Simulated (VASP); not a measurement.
Wanted: the native input for a VASP 6.6.1 run.

```
Task                   : single point
Functional             : PBE
Potentials or basis    : VASP PAW PBE potentials, release 64 (Pr, Ni, O)
Cutoff                 : 600 eV
k mesh                 : 10 × 10 × 12
Occupations            : gaussian, width 0.05 eV
Spin                   : no spin polarisation
Dipole correction      : no
Further INCAR settings : ALGO = Normal; EDIFF = 1e-06; NBANDS = 26
```

The structure of PrNiO2 lies in POSCAR:

```
PrNiO2
1.0
    3.9065486584      0.0000000000      0.0000000000
    0.0000000000      3.9065486584      0.0000000000
    0.0000000000      0.0000000000      3.2726999861
Pr Ni O
1 1 2
Direct
    0.5000000000      0.5000000000      0.5000000000
    0.0000000000      0.0000000000      0.0000000000
    0.5000000000      0.0000000000      0.0000000000
    0.0000000000      0.5000000000      0.0000000000
```

The input as run:

INCAR

```
PREC = Accurate ; ENCUT = 600
EDIFF = 1E-6 ; ISMEAR = 0
SIGMA = 0.05 ; LREAL = False
LASPH = True ; NELM = 200
ALGO = Normal ; ISIF = 2
LWAVE = False ; LCHARG = False
GGA = PE ; NBANDS = 26
GGA_COMPAT = False ; LMAXMIX = 6
```

KPOINTS

```
Automatic mesh
0
Gamma
  10 10 12
```

Potentials or basis: VASP PAW PBE potentials, release 64 (Pr, Ni, O).

Command:

```bash
$ cat potpaw_PBE.64/Pr/POTCAR potpaw_PBE.64/Ni/POTCAR potpaw_PBE.64/O/POTCAR > POTCAR
$ mpirun -np 1 vasp_std > vasp.out
```

Results of the run:

```json
{"Pressure": "-3.8 GPa", "Band gap on the k mesh": "zero (an odd number of electrons rules out a gap without spin polarisation)"}
```

Caveat: the cell stands under tension; spin-orbit coupling is left out, which moves the levels of the heavy elements; an odd number of electrons without spin polarisation forces a metal; a magnetic or distorted state may lie lower; the run has no spin polarisation; semilocal functionals describe open f shells poorly, which spoils levels, moments and volumes.

Run time: 4.4 min on 1 thread of Intel(R) Xeon(R) Processor (Emerald Rapids), with other jobs on the host, peak memory 0.39 GiB.
